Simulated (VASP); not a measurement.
The system is Nb.

```xyz
2
Lattice="2.8160 0.0000 0.0000 -1.4080 2.4387 0.0000 0.0000 0.0000 5.2458" Properties=species:S:1:pos:R:3 pbc="T T T"
Nb    0.0000    1.6258    1.3114
Nb    1.4080    0.8129    3.9343
```

This isn't the form of Nb at room conditions, which is bcc.

- Program: VASP 6.6.1
- Task: relaxation of cell and atoms
- Functional: PBEsol
- Potentials or basis: VASP PAW PBE potentials, release 64 (Nb_sv)
- Cutoff: 600 eV
- k mesh: 18 × 18 × 8
- Occupations: gaussian, width 0.1 eV
- Spin: no spin polarisation

At the start: pressure 0.2 GPa; volume 18.01 Å³/atom.

Problem. Where does the relaxation end?

Solution. Over 6 steps the energy falls by 2.1 meV/atom; space group P6_3/mmc (No. 194, to 0.1 Å) before and after.

Step by step:
| step | energy change (eV) | largest force (eV/Å) | pressure (GPa) | volume (Å³) |
| --- | --- | --- | --- | --- |
| 1 | 0.0000 | 0.0000 | 0.16 | 36.03 |
| 2 | -0.0040 | 0.0000 | -0.60 | 36.12 |
| 3 | -0.0040 | 0.0000 | -0.54 | 36.11 |
| 4 | -0.0037 | 0.0000 | 0.85 | 35.81 |
| 5 | -0.0042 | 0.0000 | 0.06 | 36.00 |
| 6 | -0.0042 | 0.0000 | 0.01 | 36.01 |

Final structure:
```
Nb
1.0
     2.83163    0.00000    0.00000
    -1.41581    2.45226    0.00000
     0.00000    0.00000    5.18555
Nb
2
Direct
  0.33333 0.66667 0.25000
  0.66667 0.33333 0.75000
```

Caveat: the PAW data sets were made with another functional, which shifts forces and pressure a little.

Time and hardware: the PBEsol cell relaxation behind this (2 atoms in its input) took 5.6 min of wall time on one MPI rank of Intel Xeon 6975P-C (Granite Rapids). The command was `mpirun -np 1 vasp_std > vasp.out`. The host was shared with other jobs, which can slow a run.
